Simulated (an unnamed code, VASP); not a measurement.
**Two plane-wave programs on Al4P**

Contents of INCAR:

```
SYSTEM = Al4P
PREC     = Accurate       ! precision mode
ENCUT    = 600            ! plane-wave cutoff, eV
EDIFF    = 1E-6           ! SCF threshold, eV
ISMEAR   = 0              ! smearing method
SIGMA    = 0.1            ! smearing width, eV
LREAL    = .FALSE.        ! projectors in reciprocal space
LASPH    = .TRUE.         ! aspherical terms in the spheres
NELM     = 80             ! most SCF steps
ALGO     = Normal         ! electronic algorithm
ISIF     = 3              ! what is computed and relaxed
LWAVE    = .FALSE.        ! write WAVECAR
LCHARG   = .FALSE.        ! write CHGCAR
GGA      = PE             ! functional
IBRION   = 2              ! ionic algorithm
NSW      = 90             ! ionic steps
EDIFFG   = -0.04          ! ionic threshold
```

File KPOINTS:

```
Automatic mesh
0
G
  6 6 4
  0 0 0
```

The input POSCAR:

```
Al4P
1.0
    3.8801772100      0.0000000000      0.0000000000
   -1.9400886000      3.3603320300      0.0000000000
    0.0000000000      0.0000000000      7.3512121000
Al P
4 1
Direct
    0.0000000000      0.0000000000      0.8185592100
    0.0000000000      0.0000000000      0.1814407900
    0.3333333300      0.6666666700      0.5000000000
    0.6666666700      0.3333333300      0.5000000000
    0.0000000000      0.0000000000      0.5000000000
```

Input for the unnamed code:

```yaml
crystal:
  lattice:
    - [3.88017721, 0.0, 0.0]
    - [-1.9400886, 3.36033203, 0.0]
    - [0.0, 0.0, 7.3512121]
  atoms:
    - { symbol: Al, position: [0.0, 0.0, 0.81855921] }
    - { symbol: Al, position: [0.0, 0.0, 0.18144079] }
    - { symbol: Al, position: [0.33333333, 0.66666667, 0.5] }
    - { symbol: Al, position: [0.66666667, 0.33333333, 0.5] }
    - { symbol: P, position: [0.0, 0.0, 0.5] }
basis:
  ecutwfc: 420
kpoints:
  mp_grid: { grid: [6, 6, 4] }
hamiltonian:
  xc: pbe
scf:
  occupations: { method: gaussian, width: 0.1 }
  lower_state_search: "off"
output:
  forces: true
  stress: true
  eigenvalues: true
relax:
  adjacent_minimum: "off"
  f_tol: 0.04
  max_steps: 70
  cell: { stress_tol: 0.4 }
```

Alike in both runs: task relaxation of cell and atoms; functional PBE; k mesh 6 × 6 × 4; occupations gaussian, width 0.1 eV; no spin polarisation.

|  | VASP | unnamed code |
| --- | --- | --- |
| version | VASP 6.6.1 | unnamed code |
| potentials or method | VASP PAW PBE potentials, release 64 (Al, P), cutoff 600 eV | scalar-relativistic, plane waves, PAW |
| valence electrons in the cell | 17 | 17 |

```csv
,VASP,unnamed code,unnamed code less VASP
"gap on the k mesh at the Fermi level, each at its own relaxed structure (eV)",none,none,-
relaxed volume (Å³/atom),26.67,26.82,+0.152
relaxed cell length with the largest relative difference (Å),7.577,7.614,+0.0369
```

A gap of «none» marks a metal or a gap that the smearing closes.

Noted on VASP's run: the volume moved by over 15 %.

How long it took:

|  | unnamed code | VASP |
| --- | --- | --- |
| wall time | 20 s | not given |
| run on | 1 thread | 1 core |
| processor | Arm Neoverse V2 | Intel Xeon Platinum 8488C (Sapphire Rapids) |
| launch command | `dft run input.yaml --threads 1 --pin off --max-ram 2560MiB --backend cpu --events-out ev --progress --plain --runs-dir out` | `mpirun -np 1 vasp_std > vasp.out` |

Each time is that of a single run on a host shared with other jobs, which can slow it. The unnamed code's time covers its whole relaxation, of 8 steps. The unnamed code was a development build.
